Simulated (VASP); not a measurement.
# Hg (Pm-3m) in VASP: single point with RPBE

Aim: the single point of Hg with RPBE.

All numbers are computed with VASP 6.6.1; they aren't measurements. Logs are shortened: lines on timing, memory, paths and dates and some standing lists are left out, and cuts for length are marked.

## (1) The cell of the first run

Symmetry: Pm-3m, No. 221, cubic system. The conventional cell has a = 4.798 Å, b = 4.798 Å, c = 4.798 Å, α = 90.00°, β = 90.00°, γ = 90.00°.

## (2) Single point, RPBE (110.46 Å³/atom)

INCAR

```
PREC = Accurate
ENCUT = 500
EDIFF = 1E-6
ISMEAR = -1
SIGMA = 0.1
LREAL = False
LASPH = True
NELM = 120
ALGO = Normal
ISIF = 2
LWAVE = False
LCHARG = False
GGA = RP
NBANDS = 12
GGA_COMPAT = False
```

KPOINTS

```
regular mesh
0
Gamma
  7 7 7
```

POSCAR

```
Hg
1.0
    4.7981289759      0.0000000000      0.0000000000
    0.0000000000      4.7981289759      0.0000000000
    0.0000000000      0.0000000000      4.7981289759
Hg
1
Direct
    0.0000000000      0.0000000000      0.0000000000
```

Potentials or basis: VASP PAW PBE potentials, release 64 (Hg).

The run is started by

```bash
$ cat potpaw_PBE.64/Hg/POTCAR > POTCAR
$ mpirun -np 1 vasp_std > vasp.out
```

OUTCAR:

```text
PREC = Accurate
   ENCUT = 500
   EDIFF = 1E-6
   ISMEAR = -1
   LREAL = False
   LASPH = True
   NELM = 120
   ISIF = 2
   GGA = RP

 ion  position               nearest neighbor table
   1  0.000  0.000  0.000-

  LATTYP: Found a simple cubic cell.
 ALAT       =     4.7981289759

  Lattice vectors:

 A1 = (   4.7981289759,   0.0000000000,   0.0000000000)
 A2 = (   0.0000000000,   4.7981289759,   0.0000000000)
 A3 = (   0.0000000000,   0.0000000000,   4.7981289759)

Analysis of symmetry for initial positions (statically):
=====================================================================
 Subroutine PRICEL returns:
 Original cell was already a primitive cell.

 Routine SETGRP: Setting up the symmetry group for a
 simple cubic supercell.

 Subroutine GETGRP returns: Found 48 space group operations
 (whereof 48 operations were pure point group operations)
 out of a pool of 48 trial point group operations.

The static configuration has the point symmetry O_h .

Analysis of symmetry for dynamics (positions and initial velocities):
=====================================================================
 Subroutine PRICEL returns:
 Original cell was already a primitive cell.

 Routine SETGRP: Setting up the symmetry group for a
 simple cubic supercell.

 Subroutine GETGRP returns: Found 48 space group operations
 (whereof 48 operations were pure point group operations)
 out of a pool of 48 trial point group operations.

The dynamic configuration has the point symmetry O_h .

 Subroutine INISYM returns: Found 48 space group operations
 (whereof 48 operations are pure point group operations),
 and found     1 'primitive' translations

----------------------------------------------------------------------------------------

                                     Primitive cell

  volume of cell :     110.4627

  direct lattice vectors                    reciprocal lattice vectors
     4.798128976  0.000000000  0.000000000     0.208414573  0.000000000  0.000000000
     0.000000000  4.798128976  0.000000000     0.000000000  0.208414573  0.000000000
     0.000000000  0.000000000  4.798128976     0.000000000  0.000000000  0.208414573

  length of vectors
     4.798128976  4.798128976  4.798128976     0.208414573  0.208414573  0.208414573

  position of ions in fractional coordinates (direct lattice)
     0.000000000  0.000000000  0.000000000

  ion indices of the primitive-cell ions
   primitive index   ion index
                 1           1

----------------------------------------------------------------------------------------

 KPOINTS: regular mesh

Automatic generation of k-mesh.
 Grid dimensions read from file:
 generate k-points for:    7    7    7

 Generating k-lattice:

  Cartesian coordinates                     Fractional coordinates (reciprocal lattice)
     0.029773510  0.000000000  0.000000000     0.142857143  0.000000000  0.000000000
     0.000000000  0.029773510  0.000000000     0.000000000  0.142857143  0.000000000
     0.000000000  0.000000000  0.029773510     0.000000000  0.000000000  0.142857143

  Length of vectors
     0.029773510  0.029773510  0.029773510

  Shift w.r.t. Gamma in fractional coordinates (k-lattice)
     0.000000000  0.000000000  0.000000000

 Subroutine IBZKPT returns following result:
 ===========================================

 Found     20 irreducible k-points:

 Following reciprocal coordinates:
            Coordinates               Weight
  0.000000  0.000000  0.000000      1.000000
  0.142857  0.000000  0.000000      6.000000
  0.285714  0.000000  0.000000      6.000000
  0.428571  0.000000  0.000000      6.000000
  0.142857  0.142857  0.000000     12.000000
  0.285714  0.142857  0.000000     24.000000
[... 12 lines left out ...]
  0.428571  0.428571  0.285714     24.000000
  0.428571  0.428571  0.428571      8.000000
   k-points           NKPTS =     20   k-points in BZ     NKDIM =     20   number of bands    NBANDS=     12
   number of dos      NEDOS =    301   number of ions     NIONS =      1
   total plane-waves  NPLWV =  46656
   dimension x,y,z NGX =    36 NGY =   36 NGZ =   36
   dimension x,y,z NGXF=    72 NGYF=   72 NGZF=   72
   ions per type =               1
   NGX,Y,Z   is equivalent  to a cutoff of  12.47, 12.47, 12.47 a.u.
   NGXF,Y,Z  is equivalent  to a cutoff of  24.95, 24.95, 24.95 a.u.
 SYSTEM =  unknown system
   PREC   = accura    normal or accurate (medium, high low for compatibility)
   ISTART =      0    job   : 0-new  1-cont  2-samecut
   ICHARG =      2    charge: 1-file 2-atom 10-const
   ISPIN  =      1    spin polarized calculation?
   LNONCOLLINEAR =      F non collinear calculations
   LSORBIT =      F    spin-orbit coupling
   LASPH  =      T    aspherical Exc in radial PAW
   ENCUT  =  500.0 eV  36.75 Ry    6.06 a.u.   8.75  8.75  8.75*2*pi/ulx,y,z
   NELM   =    120;   NELMIN=  2; NELMDL= -5     # of ELM steps
   EDIFF  = 0.1E-05   stopping-criterion for ELM
   LREAL  =      F    real-space projection
[... 7 lines left out ...]
   TEBEG  =    0.0;   TEEND  =   0.0 temperature during run
   PSTRESS=    0.0 pullay stress
   NELECT =      12.0000    total number of electrons
   NUPDOWN=      -1.0000    fix difference up-down
   EMIN   =  10.00;   EMAX   =-10.00  energy-range for DOS
   EFERMI =   0.00;   METHOD = LEGACY
   ISMEAR =    -1;   SIGMA  =   0.10  broadening in eV -4-tet -1-fermi 0-gaus
   EFERMI_NEDOS =   21; number of points for ismear=-14 and -15
   IALGO  =     38    algorithm
   IMIX   =      4    mixing-type and parameters
     AMIX     =   0.40;   BMIX     =  1.00
     AMIX_MAG =   1.60;   BMIX_MAG =  1.00
  volume/ion in A,a.u.               =     110.46       745.44
  Fermi-wavevector in a.u.,A,eV,Ry     =   0.781142  1.476144  8.302042  0.610183
  Thomas-Fermi vector in A             =   1.884599
   LORBIT       =      0    0 simple, 1 ext, 2 COOP (PROOUT), +10 PAW based schemes
   GGA     = RP    functional components
   LHFCALC =     F    Hartree Fock is set to
   AEXX    =    0.0000 exact exchange contribution
   IVDW    =     0    specifies the selected vdW correction
   LEPSILON=     F    determine dielectric tensor
   LRPA    =     F    only Hartree local field effects (RPA)
 non-spin polarized calculation
  energy-cutoff  :      500.00
  volume of cell :      110.46
 maximum number of plane-waves:      2837
 NGX is ok and might be reduce to    36

 number of electron      12.0000003 magnetization

 Free energy of the ion-electron system (eV)
  ---------------------------------------------------
  ext. energy  EPLUGINS =         0.00000000
  ---------------------------------------------------
  free energy    TOTEN  =        -0.03143152 eV

  energy without entropy =       -0.03143152  energy(sigma->0) =       -0.03143152

 E-fermi :  -2.8118     XC(G=0):  -4.3287

 val. band max:       -4.7244818310   @ k =   0.4286   0.4286   0.4286
 cond. band min:      -0.8924171060   @ k =   0.4286   0.0000   0.0000
 fundamental gap:      3.8320647250
 Fermi energy:        -2.8118162514

 k-point     1 :       0.0000    0.0000    0.0000
  band No.  band energies     occupation
      1      -8.4126      2.00000
      2      -8.4126      2.00000
      3      -8.3461      2.00000
      4      -8.3461      2.00000
      5      -8.3461      2.00000
      6      -5.8892      2.00000
      7       2.1543      0.00000
      8       2.1543      0.00000
      9       2.1543      0.00000
     10       2.3615      0.00000
     11       5.0685      0.00000
     12       5.0685      0.00000

 k-point     2 :       0.1429    0.0000    0.0000
  band No.  band energies     occupation
      1      -8.4120      2.00000
      2      -8.4020      2.00000
      3      -8.3496      2.00000
      4      -8.3496      2.00000
      5      -8.3459      2.00000
      6      -5.8172      2.00000
      7       0.9820      0.00000
      8       2.2473      0.00000
      9       2.2473      0.00000
     10       3.0846      0.00000
     11       5.1853      0.00000
     12       5.8966      0.00000

 k-point     3 :       0.2857    0.0000    0.0000
  band No.  band energies     occupation
      1      -8.4107      2.00000
      2      -8.3785      2.00000
      3      -8.3574      2.00000
      4      -8.3574      2.00000
      5      -8.3452      2.00000
      6      -5.6346      2.00000
      7      -0.1884      0.00000
      8       2.4828      0.00000
      9       2.4828      0.00000
     10       3.6127      0.00000
     11       5.5347      0.00000
     12       6.5180      0.00000
[... 226 lines left out ...]
 k-point    19 :       0.4286    0.4286    0.2857
  band No.  band energies     occupation
      1      -8.3846      2.00000
      2      -8.3758      2.00000
      3      -8.3757      2.00000
      4      -8.3453      2.00000
      5      -8.3244      2.00000
      6      -4.8646      2.00000
      7       0.2170      0.00000
      8       0.2905      0.00000
      9       1.2525      0.00000
     10       3.0340      0.00000
     11       4.5079      0.00000
     12       4.6624      0.00000

 k-point    20 :       0.4286    0.4286    0.4286
  band No.  band energies     occupation
      1      -8.3836      2.00000
      2      -8.3834      2.00000
      3      -8.3834      2.00000
      4      -8.3239      2.00000
      5      -8.3239      2.00000
      6      -4.7245      2.00000
      7       0.4923      0.00000
      8       0.5745      0.00000
      9       0.5745      0.00000
     10       3.4098      0.00000
     11       3.8722      0.00000
     12       3.8722      0.00000

------------------------ aborting loop because EDIFF is reached ----------------------------------------

  FORCE on cell =-STRESS in cart. coord.  units (eV):
  Direction    XX          YY          ZZ          XY          YZ          ZX
  --------------------------------------------------------------------------------------
  -------------------------------------------------------------------------------------
  Total        0.0026357      0.0026357      0.0026357      0.0000000     -0.0000000      0.0000000
  in kB        0.0382283      0.0382283      0.0382283      0.0000000     -0.0000000      0.0000000
  external PRESSURE =       0.0382283 kB  Pullay stress =       0.0000000 kB

 VOLUME and BASIS-vectors are now :
 -----------------------------------------------------------------------------
  energy-cutoff  :      500.00
  volume of cell :      110.46
      direct lattice vectors                 reciprocal lattice vectors
     4.798128976  0.000000000  0.000000000     0.208414573  0.000000000  0.000000000
     0.000000000  4.798128976  0.000000000     0.000000000  0.208414573  0.000000000
     0.000000000  0.000000000  4.798128976     0.000000000  0.000000000  0.208414573

 POSITION                                       TOTAL-FORCE (eV/Angst)
 -----------------------------------------------------------------------------------
      0.00000      0.00000      0.00000         0.000000      0.000000      0.000000
 -----------------------------------------------------------------------------------
    total drift:                                0.000000     -0.000000     -0.000000

  FREE ENERGIE OF THE ION-ELECTRON SYSTEM (eV)
  ---------------------------------------------------
  free  energy   TOTEN  =        -0.0314315192 eV

  energy  without entropy=       -0.0314315171  energy(sigma->0) =       -0.03143152
```

Wall time 14 s (1 thread of Intel Xeon 8481C, shared host); peak memory 0.21 GiB.

What came out:

```
Free energy            : -0.0314 eV
Pressure               : 0.0 GPa
Band gap on the k mesh : 3.83 eV (least direct gap 4.57 eV)
```

Levels at points of the mesh, in eV from the valence-band top:
| k point | band 4 | band 5 | band 6 | band 7 | band 8 | band 9 |
| --- | --- | --- | --- | --- | --- | --- |
| (0.00, 0.00, 0.00) | -3.62 | -3.62 | -1.16 | 6.88 | 6.88 | 6.88 |

Caveat: the nearest neighbours stand farther apart than a usual bond; the PAW data sets were made with another functional, which shifts forces and pressure a little; spin-orbit coupling is left out, which moves the levels of the heavy elements; an odd mesh through Γ misses points on the zone boundary, where band edges can lie.
